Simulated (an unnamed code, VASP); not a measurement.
GaAs: VASP beside the unnamed code

INCAR

```
SYSTEM = GaAs
  PREC = Accurate
  ENCUT = 500
  EDIFF = 1E-6
  ISMEAR = 0
  SIGMA = 0.01
  LREAL = .False.
  LASPH = .True.
  NELM = 120
  ALGO = Normal
  ISIF = 2
  LWAVE = .False.
  LCHARG = .False.
  NBANDS = 16
  GGA_COMPAT = .False.
```

Contents of KPOINTS:

```
Automatic mesh
0
Gamma
  10 10 10
  0 0 0
```

Contents of POSCAR:

```
GaAs
1.0
    0.0000000000      2.8012757719      2.8012757719
    2.8012757719      0.0000000000      2.8012757719
    2.8012757719      2.8012757719      0.0000000000
Ga As
1 1
Direct
    0.0000000000      0.0000000000      0.0000000000
    0.2500000000      0.2500000000      0.2500000000
```

Input for the unnamed code:

```yaml
crystal:
  lattice:
    - [0.0, 2.8012757719, 2.8012757719]
    - [2.8012757719, 0.0, 2.8012757719]
    - [2.8012757719, 2.8012757719, 0.0]
  atoms:
    - { symbol: Ga, position: [0.0, 0.0, 0.0] }
    - { symbol: As, position: [0.25, 0.25, 0.25] }
basis:
  ecutwfc: 420
kpoints:
  mp_grid: { grid: [10, 10, 10] }
  band_path:
    path:
      - [0.0, 0.0, 0.0]
      - [0.0, 0.0, 0.0]
      - [0.0, 0.0, 0.0]
      - [0.0, 0.0, 0.0]
      - [0.0, 0.0, 0.0]
      - [0.0, 0.0, 0.0]
      - [0.0, 0.0, 0.0]
      - [0.0, 0.0, 0.0]
      - [0.0, 0.0, 0.0]
      - [0.0, 0.0, 0.0]
      - [0.0, 0.0, 0.0]
      - [0.0, 0.0, 0.0]
      - [0.0, 0.0, 0.0]
      - [0.0, 0.0, 0.0]
      - [0.0, 0.0, 0.0]
      - [0.0, 0.0, 0.0]
      - [0.0, 0.0, 0.0]
      - [0.0, 0.0, 0.0]
      - [0.0, 0.0, 0.0]
      - [0.0, 0.0, 0.0]
      - [0.0, 0.0, 0.0]
      - [0.0, 0.0, 0.0]
      - [0.0, 0.0, 0.0]
      - [0.0, 0.0, 0.0]
      - [0.0, 0.0, 0.0]
      - [0.0, 0.0, 0.0]
      - [0.3, 0.3, 0.0]
      - [0.3166666667, 0.3166666667, 0.0]
      - [0.3333333333, 0.3333333333, 0.0]
      - [0.35, 0.35, 0.0]
      - [0.3666666667, 0.3666666667, 0.0]
      - [0.3833333333, 0.3833333333, 0.0]
      - [0.4, 0.4, 0.0]
      - [0.4166666667, 0.4166666667, 0.0]
      - [0.4333333333, 0.4333333333, 0.0]
      - [0.45, 0.45, 0.0]
      - [0.4666666667, 0.4666666667, 0.0]
      - [0.4833333333, 0.4833333333, 0.0]
      - [0.5, 0.5, 0.0]
      - [0.5, 0.5, 0.5]
      - [0.5, 0.5, 0.5]
      - [0.5, 0.5, 0.5]
      - [0.5, 0.5, 0.5]
      - [0.5, 0.5, 0.5]
      - [0.5, 0.5, 0.5]
      - [0.5, 0.5, 0.5]
      - [0.5, 0.5, 0.5]
      - [0.5, 0.5, 0.5]
      - [0.5, 0.5, 0.5]
      - [0.5, 0.5, 0.5]
      - [0.5, 0.5, 0.5]
      - [0.5, 0.5, 0.5]
    npoints: 1
hamiltonian:
  xc: lda
  pseudopotentials: { kind: paw, paw: { folder: soft_1 } }
scf:
  occupations: { method: fixed }
  n_extra_bands: 5
output:
  eigenvalues: true
```

Alike in both runs: task single point; functional LDA; k mesh 10 × 10 × 10; no spin polarisation.

|  | VASP | unnamed code |
| --- | --- | --- |
| version | VASP 6.6.1 | unnamed code |
| potentials or method | VASP PAW LDA potentials, release 64 (Ga_d, As) | scalar-relativistic, plane waves, PAW |
| plane-wave cutoff (eV) | 500 | 420 |
| occupations | gaussian, width 0.01 eV | fixed |
| valence electrons in the cell | 18 | 28 |

```tsv
	VASP	unnamed code	unnamed code less VASP
gap on the k mesh at the Fermi level (eV)	0.54	0.49	-0.046
least direct gap on the mesh (eV)	0.54	0.49	-0.046
```

The unnamed code warns that its potentials were made for another functional, while VASP's fit it. LDA's correlation is that of Perdew and Zunger in VASP and of Perdew and Wang (1992) in the unnamed code. VASP's potentials hold 18 valence electrons a cell and the unnamed code's 28, so a difference there can come from the potentials and not from the codes.

Run times:

|  | VASP | unnamed code |
| --- | --- | --- |
| wall time | not given | 4.8 s |
| run on | 1 core | 2 threads |
| processor | Intel Xeon (Emerald Rapids) | Intel Xeon at 2.3 GHz |
| launch command | `mpirun -np 1 vasp_std > vasp.out` | `dft run input.yaml --threads 2 --pin off --max-ram 6144MiB --backend cpu --events-out ev --progress --plain --runs-dir out` |

Each run was timed once on a host shared with other jobs, which can slow it. A time includes anything else that the run computed. The unnamed code was a development build. These times show the scale of the cost.
